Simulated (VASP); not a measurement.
# SnO in VASP: single point with PBE+D3(BJ)

Aim: the single point of SnO with PBE+D3(BJ).

Everything below comes from runs of VASP 6.6.1. Logs are shortened: lines on timing, memory, paths and dates and some standing lists are left out, and cuts for length are marked.

## (1) The cell of the first run

The cell holds a slab with vacuum, 8 atoms: a = 3.820 Å, b = 3.820 Å, c = 22.226 Å, α = 90.00°, β = 90.00°, γ = 90.00°.

## (2) Single point, PBE+D3(BJ) (layers slid over each other, then relaxed in part)

INCAR

```
ALGO = Normal
DIPOL = 0.5 0.5 0.394
EDIFF = 1E-6
ENCUT = 520
GGA = PE
GGA_COMPAT = F
IDIPOL = 3
ISIF = 2
ISMEAR = 0
IVDW = 12
LASPH = T
LCHARG = T
LDIPOL = T
LELF = T
LREAL = F
LVACPOTAV = T
LVHAR = T
LWAVE = F
NBANDS = 50
NELM = 120
NELMDL = -8
PREC = Accurate
SIGMA = 0.05
```

KPOINTS

```
k-points
0
Gamma
  7 7 1
```

POSCAR

```
SnO
1.0
    3.8201526160      0.0002954389      0.0000000000
   -0.0003145156      3.8201526145      0.0000000000
    0.0000000000      0.0000000000     22.2260756252
Sn O
4 4
Direct
    0.9999453016      0.9999453016      0.2024648920
    0.4999453016      0.4999453016      0.3086352796
    0.7499453016      0.7499453016      0.4799568450
    0.2499453016      0.2499453016      0.5861270394
    0.9999461184      0.4999461184      0.2555745602
    0.4999461184      0.9999461184      0.2555745602
    0.7499461184      0.2499461184      0.5330178517
    0.2499461184      0.7499461184      0.5330178517
```

Potentials or basis: VASP PAW PBE potentials, release 64 (Sn_d, O).

The run is started by

```sh
cat potpaw_PBE.64/Sn_d/POTCAR potpaw_PBE.64/O/POTCAR > POTCAR
mpirun -np 1 vasp_std > vasp.out
```

OUTCAR:

```text
EDIFF = 1E-6
   ENCUT = 520
   GGA = PE
   ISIF = 2
   ISMEAR = 0
   IVDW = 12
   LASPH = T
   LREAL = F
   NELM = 120
   NELMDL = -8
   PREC = Accurate
 IVDW          = 12

 ion  position               nearest neighbor table
   1  1.000  1.000  0.202-   6 2.25   5 2.25   6 2.25   5 2.25   2 3.59   2 3.59   2 3.59   2 3.59

   2  0.500  0.500  0.309-   5 2.24   6 2.24   5 2.24   6 2.24   1 3.59   1 3.59   1 3.59   1 3.59

   3  0.750  0.750  0.480-   8 2.24   7 2.24   8 2.24   7 2.24   4 3.59   4 3.59   4 3.59   4 3.59

   4  0.250  0.250  0.586-   7 2.25   8 2.25   7 2.25   8 2.25   3 3.59   3 3.59   3 3.59   3 3.59

   5  1.000  0.500  0.256-   2 2.24   2 2.24   1 2.25   1 2.25
   6  0.500  1.000  0.256-   2 2.24   2 2.24   1 2.25   1 2.25
   7  0.750  0.250  0.533-   3 2.24   3 2.24   4 2.25   4 2.25
   8  0.250  0.750  0.533-   3 2.24   3 2.24   4 2.25   4 2.25

  LATTYP: Found a simple tetragonal cell.
 ALAT       =     3.8201526274
 C/A-ratio  =     5.8181119429

  Lattice vectors:

 A1 = (   3.8201526160,   0.0002954389,   0.0000000000)
 A2 = (  -0.0003145156,   3.8201526145,   0.0000000000)
 A3 = (   0.0000000000,   0.0000000000,  22.2260756252)

Analysis of symmetry for initial positions (statically):
=====================================================================
 Subroutine PRICEL returns:
 Original cell was already a primitive cell.

 Routine SETGRP: Setting up the symmetry group for a
 simple tetragonal supercell.

 Subroutine GETGRP returns: Found  4 space group operations
 (whereof  2 operations were pure point group operations)
 out of a pool of 16 trial point group operations.

The static configuration has the point symmetry C_1h.
 The point group associated with its full space group is C_2h.

Analysis of symmetry for dynamics (positions and initial velocities):
=====================================================================
 Subroutine PRICEL returns:
 Original cell was already a primitive cell.

 Routine SETGRP: Setting up the symmetry group for a
 simple tetragonal supercell.

 Subroutine GETGRP returns: Found  4 space group operations
 (whereof  2 operations were pure point group operations)
 out of a pool of 16 trial point group operations.

The dynamic configuration has the point symmetry C_1h.
 The point group associated with its full space group is C_2h.

 Subroutine INISYM returns: Found  4 space group operations
 (whereof  2 operations are pure point group operations),
 and found     1 'primitive' translations

----------------------------------------------------------------------------------------

[... 109 lines left out ...]
   EFERMI =   0.00;   METHOD = LEGACY
   ISMEAR =     0;   SIGMA  =   0.05  broadening in eV -4-tet -1-fermi 0-gaus
   EFERMI_NEDOS =   21; number of points for ismear=-14 and -15
   IALGO  =     38    algorithm
   IMIX   =      4    mixing-type and parameters
     AMIX     =   0.40;   BMIX     =  1.00
     AMIX_MAG =   1.60;   BMIX_MAG =  1.00
  volume/ion in A,a.u.               =      40.54       273.61
  Fermi-wavevector in a.u.,A,eV,Ry     =   1.026668  1.940121 14.341187  1.054047
  Thomas-Fermi vector in A             =   2.160573
   LORBIT       =      0    0 simple, 1 ext, 2 COOP (PROOUT), +10 PAW based schemes
   GGA     = PE    functional components
   LHFCALC =     F    Hartree Fock is set to
   AEXX    =    0.0000 exact exchange contribution
   IVDW    =    12    specifies the selected vdW correction
   LEPSILON=     F    determine dielectric tensor
   LRPA    =     F    only Hartree local field effects (RPA)
 non-spin polarized calculation
 Gauss-broadening in eV      SIGMA  =   0.05
  energy-cutoff  :      520.00
  volume of cell :      324.36
 maximum number of plane-waves:      8769
   NGX = 15   NGY = 15   NGZ = 83

 dipolmoment           0.000000      0.000000      0.000098 electrons x Angstroem

 number of electron      79.9999971 magnetization

 dipolmoment           0.000000      0.000000     -0.000146 electrons x Angstroem

 Free energy of the ion-electron system (eV)
  ---------------------------------------------------
  ext. energy  EPLUGINS =         0.00000000
  ---------------------------------------------------
  free energy    TOTEN  =       -45.14260050 eV

  energy without entropy =      -45.14260050  energy(sigma->0) =      -45.14260050

 E-fermi :   0.2097     XC(G=0):  -5.2740

 val. band max:       -0.0817808390   @ k =  -0.1429   0.1429   0.0000
 cond. band min:       2.2346247254   @ k =  -0.4286   0.4286   0.0000
 fundamental gap:      2.3164055644
 Fermi energy:         0.2097379712

 k-point     1 :       0.0000    0.0000    0.0000
  band No.  band energies     occupation
      1     -21.0567      2.00000
      2     -21.0557      2.00000
      3     -20.6933      2.00000
      4     -20.6923      2.00000
      5     -20.6569      2.00000
      6     -20.6568      2.00000
[... 837 lines left out ...]
     49       5.8311      0.00000
     50       6.5061      0.00000

------------------------ aborting loop because EDIFF is reached ----------------------------------------

 Edisp (eV)   -1.27423

 E8    (eV) :    -0.5637

  FORCE on cell =-STRESS in cart. coord.  units (eV):
  Direction    XX          YY          ZZ          XY          YZ          ZX
  --------------------------------------------------------------------------------------
  -------------------------------------------------------------------------------------
  Total       0.37379     0.37381     0.28919     0.06915     0.44294     0.44287
  in kB       1.84634     1.84645     1.42845     0.34159     2.18792     2.18757
  external pressure =        1.71 kB  Pullay stress =        0.00 kB

 VOLUME and BASIS-vectors are now :
 -----------------------------------------------------------------------------
  energy-cutoff  :      520.00
  volume of cell :      324.36
      direct lattice vectors                 reciprocal lattice vectors
     3.820152616  0.000295439  0.000000000     0.261769645  0.000021552  0.000000000
    -0.000314516  3.820152614  0.000000000    -0.000020244  0.261769645  0.000000000
     0.000000000  0.000000000 22.226075625     0.000000000  0.000000000  0.044992198

 POSITION                                       TOTAL-FORCE (eV/Angst)
 -----------------------------------------------------------------------------------
      3.81963      3.82024      4.50000        -0.008539     -0.008540     -0.097474
      1.90971      1.91002      6.85975        -0.050875     -0.050883      0.097499
      2.86467      2.86513     10.66756         0.050875      0.050883     -0.097499
      0.95475      0.95490     13.02730         0.008539      0.008540      0.097474
      3.81979      1.91017      5.68042        -0.045866      0.017314      0.001184
      1.90956      3.82009      5.68042         0.017321     -0.045863      0.001184
      2.86483      0.95505     11.84690        -0.017321      0.045863     -0.001184
      0.95460      2.86498     11.84690         0.045866     -0.017314     -0.001184
 -----------------------------------------------------------------------------------
    total drift:                               -0.013957     -0.013960     -0.045372

  FREE ENERGIE OF THE ION-ELECTRON SYSTEM (eV)
  ---------------------------------------------------
  free  energy   TOTEN  =       -46.4168284109 eV

  energy  without entropy=      -46.4168284109  energy(sigma->0) =      -46.41682841

 vacuum level on the upper side and lower side of the slab         4.932         4.933
```

stdout:

```text
POSCAR found type information on POSCAR SnO
 POSCAR found :  2 types and       8 ions
 scaLAPACK will be used
 LDA part: xc-table for (Slater+PW92), standard interpolation
 POSCAR, INCAR and KPOINTS ok, starting setup
 FFT: planning ... GRIDC
 FFT: planning ... GRID_SOFT
 FFT: planning ... GRID
 WAVECAR not read
 entering main loop
 -----------------------------------------------------------------------------
|                                                                             |
|           W    W    AA    RRRRR   N    N  II  N    N   GGGG   !!!           |
|           W    W   A  A   R    R  NN   N  II  NN   N  G    G  !!!           |
|           W    W  A    A  R    R  N N  N  II  N N  N  G       !!!           |
|           W WW W  AAAAAA  RRRRR   N  N N  II  N  N N  G  GGG   !            |
|           WW  WW  A    A  R   R   N   NN  II  N   NN  G    G                |
|           W    W  A    A  R    R  N    N  II  N    N   GGGG   !!!           |
|                                                                             |
|     Did not find any points to average over, which means that no vacuum     |
|     field-free region was found. Please increase the size of  your cell     |
|     in the dimension of the dipole correction to obtain accurate            |
|     workfunction values.                                                    |
|                                                                             |
 -----------------------------------------------------------------------------
```

It took 5.7 min on 1 thread of Oxide Virtual Turin-like, shared host; peak memory 0.42 GiB.

Results:

```
Free energy                : -46.4168 eV
Largest force              : 0.121 eV/Å
Band gap on the k mesh     : 2.32 eV (least direct gap 2.48 eV)
Dispersion energy per atom : -0.159 eV
```

Forces in eV/Å, atoms in the order of the input:
```
Sn  -0.009 -0.009 -0.097
Sn  -0.051 -0.051  0.097
Sn   0.051  0.051 -0.097
Sn   0.009  0.009  0.097
O   -0.046  0.017  0.001
O    0.017 -0.046  0.001
O   -0.017  0.046 -0.001
O    0.046 -0.017 -0.001
```

Levels at points of the mesh, in eV from the valence-band top:
```
           k point  band 36  band 37  band 38  band 39  band 40  band 41  band 42  band 43  band 44  band 45
(0.00, 0.00, 0.00)    -2.07    -2.07    -2.07    -0.80    -0.04     2.44     2.74     2.74     3.93     4.77
```

Caveat: the cell differs from its parent crystal (layers slid over each other, then relaxed in part); spin-orbit coupling is left out, which moves the levels of the heavy elements.
